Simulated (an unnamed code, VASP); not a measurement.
**WS2: VASP beside the unnamed code**

```
S W
1.0
     3.12385    0.00000    0.00000
    -1.56192    2.70533    0.00000
     0.00000    0.00000   24.46000
S W
2 1
Direct
  0.00000 0.00000 0.55599
  0.00000 0.00000 0.68436
  0.33333 0.66667 0.62006
```

Alike in both runs: task single point; functional PBEsol; dispersion D3(BJ); k mesh 12 × 12 × 1; occupations gaussian, width 0.04 eV; no spin polarisation.

|  | VASP | unnamed code |
| --- | --- | --- |
| version | VASP 6.6.1 | unnamed code |
| potentials or method | VASP PAW PBE potentials, release 64 (S, W_sv), cutoff 400 eV | scalar-relativistic, plane waves, PAW |
| valence electrons in the cell | 26 | 26 |

The unnamed code gave:

* gap on the k mesh at the Fermi level (eV): 2.00
* least direct gap on the mesh (eV): 2.03
* rms of the force components (eV/Å): 0.046

What did VASP give for the same quantities?

gap on the k mesh at the Fermi level (eV): 2.00; least direct gap on the mesh (eV): 2.03; rms of the force components (eV/Å): 0.052.

VASP's potentials were made for PBE, not for PBEsol, and the unnamed code warns of the same on its side.

Spin-orbit coupling is off throughout.

Run times:

|  | VASP | unnamed code |
| --- | --- | --- |
| wall time | not given | 4.1 s |
| run on | 1 core | 2 threads |
| processor | Intel Xeon 6975P-C (Granite Rapids) | Intel Xeon Platinum 8488C (Sapphire Rapids) |
| launch command | `mpirun -np 1 vasp_std > vasp.out` | `dft run input.yaml --threads 2 --pin off --max-ram 5120MiB --backend cpu --events-out ev --progress --plain --runs-dir out` |

Each time is that of a single run on a host shared with other jobs, which can slow it. A time includes anything else that the run computed. The unnamed code was a development build.
